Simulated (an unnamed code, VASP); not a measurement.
## One calculation of TiAl3, two programs

```
CELL_PARAMETERS angstrom
-3.91052 0.00000 0.00000
0.00000 3.91052 3.91052
0.00000 3.91052 -3.91052
ATOMIC_POSITIONS crystal
Ti 0.00000 0.48325 0.48325
Ti 0.00000 0.01675 0.01675
Al 0.50000 0.74540 0.75460
Al 0.50000 0.25460 0.24540
Al 0.50000 0.74540 0.24540
Al 0.50000 0.25460 0.75460
Al 0.00000 0.51128 0.98872
Al 0.00000 0.98872 0.51128
```

Change from the starting cell: mode 4 frozen in at -0.131 Å and mode 18 at -0.036 Å (largest displacements).

Alike in both runs: task single point; functional LDA; k mesh 10 × 8 × 8; occupations gaussian, width 0.15 eV; no spin polarisation.

|  | VASP | unnamed code |
| --- | --- | --- |
| version | VASP 6.6.1 | unnamed code |
| potentials or method | VASP PAW LDA potentials, release 64 (Ti_sv, Al) | scalar-relativistic, plane waves, PAW |
| plane-wave cutoff (eV) | 550 | 520 |
| valence electrons in the cell | 42 | 42 |

```csv
,VASP,unnamed code,unnamed code less VASP
gap on the k mesh at the Fermi level (eV),none,none,-
pressure (GPa),0.8,0.6,-0.20
"traceless stress, the component that is largest in VASP (GPa)",0.92,0.92,+0.003
rms of the force components (eV/Å),0.256,0.254,-0.0016
```

The unnamed code warns that its potentials were made for another functional, while VASP's fit it. LDA's correlation is that of Perdew and Zunger in VASP and of Perdew and Wang (1992) in the unnamed code. Atom by atom the forces differ by 0.002 eV/Å (rms over components). A gap of «none» marks a metal or a gap that the smearing closes.

Time and hardware:

- unnamed code: 26 s of wall time on 4 threads of an Arm Neoverse N1, started by `dft run input.yaml --threads 4 --pin off --max-ram 8192MiB --backend cpu --events-out ev --progress --plain --runs-dir out`.

Each time is that of a single run on a shared host, so it is rough. A run may also have computed things that aren't shown. The unnamed code was a development build.
